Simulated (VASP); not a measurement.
Wanted: the native input for a VASP 6.6.1 run.

```
Task                   : single point
Functional             : LDA
Potentials or basis    : VASP PAW LDA potentials, release 64 (Ga_d, Sb)
Cutoff                 : 500 eV
k mesh                 : 4 × 4 × 4
Occupations            : gaussian, width 0.02 eV
Spin                   : no spin polarisation
Dipole correction      : no
Further INCAR settings : ALGO = Normal; EDIFF = 1e-06; NBANDS = 22
```

The structure of GaSb3 lies in POSCAR:

```
GaSb3
1.0
    4.2158236183      0.0000000000      0.0000000000
    0.0000000000      4.2158236183      0.0000000000
    0.0000000000      0.0000000000      4.2158236183
Ga Sb
1 3
Direct
    0.0000000000      0.0000000000      0.0000000000
    0.0000000000      0.5000000000      0.5000000000
    0.5000000000      0.0000000000      0.5000000000
    0.5000000000      0.5000000000      0.0000000000
```

The input as run:

INCAR

```
SYSTEM = GaSb3
ALGO = Normal
EDIFF = 1E-6
ENCUT = 500
GGA_COMPAT = .FALSE.
ISIF = 2
ISMEAR = 0
LASPH = .TRUE.
LCHARG = .FALSE.
LREAL = .FALSE.
LWAVE = .FALSE.
NBANDS = 22
NELM = 120
PREC = Accurate
SIGMA = 0.02
```

KPOINTS

```
k-points
0
G
  4 4 4
  0 0 0
```

Potentials or basis: VASP PAW LDA potentials, release 64 (Ga_d, Sb).

Run with:

```bash
$ cat potpaw_LDA.64/Ga_d/POTCAR potpaw_LDA.64/Sb/POTCAR > POTCAR
$ mpirun -np 1 vasp_std > vasp.out
```

It gave:

```
Pressure               : 31.0 GPa
Band gap on the k mesh : zero (bands 14 and 15 overlap by 7.36 eV)
```

Caveat: the k points lie up to 0.37 Å⁻¹ apart, too coarse for converged energies and pressures of a metal; spin-orbit coupling is left out, which moves the levels of the heavy elements.

Run time: 9.5 s on 1 thread of Intel Xeon 8481C (shared host), peak memory 0.16 GiB.
